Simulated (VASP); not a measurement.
Runs of VASP 6.6.1 on Cu3N. The structure is that of space group Pm-3m (No. 221), or close to it. The cells are those of the table. 

```csv
level,cell,cutoff (eV),gap on the mesh (eV),pressure (GPa)
r2SCAN,"a = 3.789 Å, 4 atoms",900,0.21,-0.4
PBE,"a = 3.829 Å, 4 atoms",820,0.21,(b)
PBE,"a = 3.751 Å, 4 atoms",820,0.01,(a)
r2SCAN,"a = 3.712 Å, 4 atoms",900,none,(c)
PBE,"a = 3.867 Å, 4 atoms",820,0.31,-4.1
```

Alike in all rows: task single point; potentials or basis VASP PAW PBE potentials, release 64 (Cu_sv_GW, N); no spin polarisation; k mesh 6 × 6 × 6; smearing fermi-dirac 0.02 eV.

Question: Fill in the values left out.

Answer: (a) 7.1; (b) -0.9; (c) 9.0.

Caveats: semilocal functionals underestimate gaps, and a narrow one can read as zero; the PAW data sets were made with another functional, which shifts forces and pressure a little (at least some runs); the cell stands under pressure (at least some runs); the cell stands under tension (at least some runs).

A k mesh can miss the band edges.

A gap of «none» marks levels without a gap at the run's occupations.

Wall time of the runs with 4 atoms in the input: PBE single point (3 runs), 1.8 to 3.1 min each; r2SCAN single point (2 runs), 5.7 to 6.4 min each. They ran on one MPI rank of various Intel Xeon processors. Each time covers all that its run computed. The hosts were shared with other jobs, which can slow a run.
